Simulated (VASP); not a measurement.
Input of a VASP 6.6.1 run:

POSCAR

```
NaF
1.0
    0.0972004365      2.6284618044      2.6284618044
    2.6284618044      0.0972004365      2.6284618044
    2.6284618044      2.6284618044      0.0972004365
Na F
1 1
Direct
    0.0034378664      0.0034378664      0.0034378664
    0.2465621336      0.2465621336      0.2465621336
```

The input INCAR.step1:

```
PREC = Accurate
ENCUT = 520
EDIFF = 1E-5
ISMEAR = 0
SIGMA = 0.01
LREAL = F
LASPH = T
NELM = 120
ALGO = Normal
ISIF = 2
LWAVE = T
GGA = PE
NBANDS = 14
GGA_COMPAT = F
```

The input INCAR.step2:

```
PREC = Accurate
ENCUT = 520
EDIFF = 1E-6
ISMEAR = 0
SIGMA = 0.01
LREAL = F
LASPH = T
NELM = 120
ALGO = Normal
ISIF = 2
LWAVE = F
LCHARG = T
GGA = PE
LHFCALC = T
HFSCREEN = 0.2079
PRECFOCK = Normal
LELF = T
LVHAR = T
ISTART = 1
NBANDS = 14
GGA_COMPAT = F
```

File KPOINTS:

```
Automatic mesh
0
Gamma
  6 6 6
```

Potentials or basis: VASP PAW PBE potentials, release 64 (Na_pv, F).

Command:

```sh
$ cat potpaw_PBE.64/Na_pv/POTCAR potpaw_PBE.64/F/POTCAR > POTCAR
$ cp INCAR.step1 INCAR
$ mpirun -np 1 vasp_std > vasp.out
$ cp INCAR.step2 INCAR
$ mpirun -np 1 vasp_std > vasp.out
```

**Question.** What does it give for the pressure?

**Answer.** -1.1 GPa.

**Question.** Predict the band gap on the k mesh.

**Answer.** 7.38 eV.

Stress tensor (GPa, compression positive):
```
-1.15 -0.69 -0.69
-0.69 -1.15 -0.69
-0.69 -0.69 -1.15
```

Caveat: the cell differs from its parent crystal (strain along [111] +5.8%); the structure was generated, so it needn't be the stable form of NaF; the PAW data sets were made with another functional, which shifts forces and pressure a little.

Cost: a run of the HSE06 single point behind this (2 atoms in its input) took 59 min on one MPI rank of Intel Xeon Platinum 8375C (Ice Lake). The host was shared with other jobs, which can slow a run.
